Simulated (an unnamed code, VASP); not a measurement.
## Al5Si: VASP beside the unnamed code

```xyz
6
Lattice="2.8575 0.0000 0.0000 0.0000 2.8575 0.0000 0.0000 0.0000 26.1027" Properties=species:S:1:pos:R:3 pbc="T T T"
Si    0.7144    0.7144    7.9516
Al    2.1431    2.1431   10.0095
Al    0.7144    0.7144   12.0401
Al    2.1431    2.1431   14.0626
Al    0.7144    0.7144   16.0932
Al    2.1431    2.1431   18.1511
```

Alike in both runs: task single point; functional PBE; k mesh 14 × 14 × 1; occupations fermi-dirac, width 0.08 eV; no spin polarisation.

```csv
,VASP,unnamed code
version,VASP 6.6.1,unnamed code
potentials or method,"VASP PAW PBE potentials, release 64 (Si, Al), cutoff 520 eV","all-electron LAPW, scalar-relativistic"
```

|  | VASP | unnamed code | unnamed code less VASP |
| --- | --- | --- | --- |
| rms of the force components (eV/Å) | 0.175 | 0.174 | -0.0008 |

Atom by atom the forces differ by 0.001 eV/Å (rms over components). The unnamed code ran all-electron here, and VASP with PAW potentials.

How long it took:

|  | VASP | unnamed code |
| --- | --- | --- |
| wall time | not given | 32 s |
| run on | 1 core | 2 threads |
| processor | AMD EPYC 9R45 (Zen 5) | Arm Neoverse V1 |
| launch command | `mpirun -np 1 vasp_std > vasp.out` | `dft run input.yaml --threads 2 --pin off --max-ram 4096MiB --backend cpu --events-out ev --progress --plain --runs-dir out` |

Each time is that of a single run on a host shared with other jobs, which can slow it. A time includes anything else that the run computed. The unnamed code was a development build. These times show the scale of the cost.
